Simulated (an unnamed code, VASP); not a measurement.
# Two plane-wave programs on Rb

File POSCAR:

```
Rb
1.0
    0.0000000000      3.6769622087      3.6769622087
    3.6769622087      0.0000000000      3.6769622087
    3.6769622087      3.6769622087      0.0000000000
Rb
1
Direct
    0.0000000000      0.0000000000      0.0000000000
```

INCAR.step1

```
  PREC = Accurate
  ENCUT = 550
  ISMEAR = -1
  SIGMA = 0.1
  LREAL = False
  LASPH = True
  NELM = 120
  NBANDS = 10
  GGA = PE
  ALGO = Normal
  EDIFF = 1E-5
  LWAVE = True
  LCHARG = False
  GGA_COMPAT = False
```

INCAR.step2

```
  PREC = Accurate
  ENCUT = 550
  EDIFF = 1E-6
  ISMEAR = -1
  SIGMA = 0.1
  LREAL = False
  LASPH = True
  NELM = 120
  ALGO = Normal
  ISIF = 2
  LWAVE = False
  LCHARG = False
  METAGGA = R2SCAN
  LMIXTAU = True
  NBANDS = 10
  ISTART = 1
  GGA_COMPAT = False
```

KPOINTS

```
Automatic mesh
0
Gamma
  9 9 9
```

Input for the unnamed code:

```yaml
crystal:
  lattice:
    - [0.0, 3.6769622087, 3.6769622087]
    - [3.6769622087, 0.0, 3.6769622087]
    - [3.6769622087, 3.6769622087, 0.0]
  atoms:
    - { symbol: Rb, position: [0.0, 0.0, 0.0] }
hamiltonian:
  xc: r2scan
  pseudopotentials:
    kind: paw
    paw:
      Rb: "pseudopotentials/Rb.paw"
basis:
  ecutwfc: 500
  fft_grid_basis: typed
kpoints:
  mp_grid: { grid: [9, 9, 9], shift: [0, 0, 0] }
magnetization:
  spin_polarized: false
scf:
  occupations: { method: fermi_dirac, width: 0.1 }
  lower_state_search: "off"
output:
  stress: true
```

Alike in both runs: task single point; functional r2SCAN; k mesh 9 × 9 × 9; occupations fermi-dirac, width 0.1 eV; no spin polarisation.

|  | VASP | unnamed code |
| --- | --- | --- |
| version | VASP 6.6.1 | unnamed code |
| potentials or method | VASP PAW PBE potentials, release 64 (Rb_sv) | plane waves (500 eV) with PAW, scalar-relativistic |
| plane-wave cutoff (eV) | 550 | 500 |
| valence electrons in the cell | 9 | 9 |

|  | VASP | unnamed code | unnamed code less VASP |
| --- | --- | --- | --- |
| pressure (GPa) | -0.1 | -0.1 | -0.01 |

VASP's potentials were made for PBE, not for r2SCAN. The functional is the same, so the differences come from potentials, cutoffs and numerics.

Time and hardware:

- unnamed code: 9.4 s of wall time on 1 thread of an Intel Xeon Platinum 8259CL (Skylake/Cascade Lake), started by `dft run input.yaml --threads 1 --pin off --max-ram 3584MiB --backend cpu --events-out ev --progress --plain --runs-dir out`.

Each run was timed once on a shared host, so it is rough. A run may also have computed things that aren't shown. The unnamed code was a development build.
